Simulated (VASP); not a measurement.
A run of VASP 6.6.1 is set up as follows.

The input INCAR:

```
SYSTEM = MgSe
PREC = Accurate
ENCUT = 600
EDIFF = 1E-6
ISMEAR = 0
SIGMA = 0.1
LREAL = .False.
LASPH = .True.
NELM = 120
ALGO = Normal
ISIF = 2
LWAVE = .False.
LCHARG = .True.
GGA = PE
LELF = .True.
LVHAR = .True.
NBANDS = 11
GGA_COMPAT = .False.
```

The input KPOINTS:

```
Automatic mesh
0
Gamma
  4 4 4
  0 0 0
```

POSCAR

```
MgSe
1.0
    0.0000000000      2.7337235204      2.7337235204
    2.7337235204      0.0000000000      2.7337235204
    2.7337235204      2.7337235204      0.0000000000
Mg Se
1 1
Direct
    0.0026297114      0.0142098916      0.0285672169
    0.5489812614      0.4611657382      0.4976585963
```

Potentials or basis: VASP PAW PBE potentials, release 64 (Mg, Se).

Run with:

```sh
$ cat potpaw_PBE.64/Mg/POTCAR potpaw_PBE.64/Se/POTCAR > POTCAR
$ mpirun -np 1 vasp_std > vasp.out
```

**Question.** What does it give for the pressure?

**Answer.** 3.1 GPa.

**Question.** Predict the largest force.

**Answer.** 0.700 eV/Å.

Stress tensor (GPa, compression positive):
```
 6.55  0.11 -0.05
 0.11  1.51  0.01
-0.05  0.01  1.38
```

Caveat: the k points lie up to 0.50 Å⁻¹ apart.

The PBE single point behind this (2 atoms in its input) took 24 s (wall time) on one MPI rank of Intel Xeon 8259CL. The host was shared, so the time is rough.
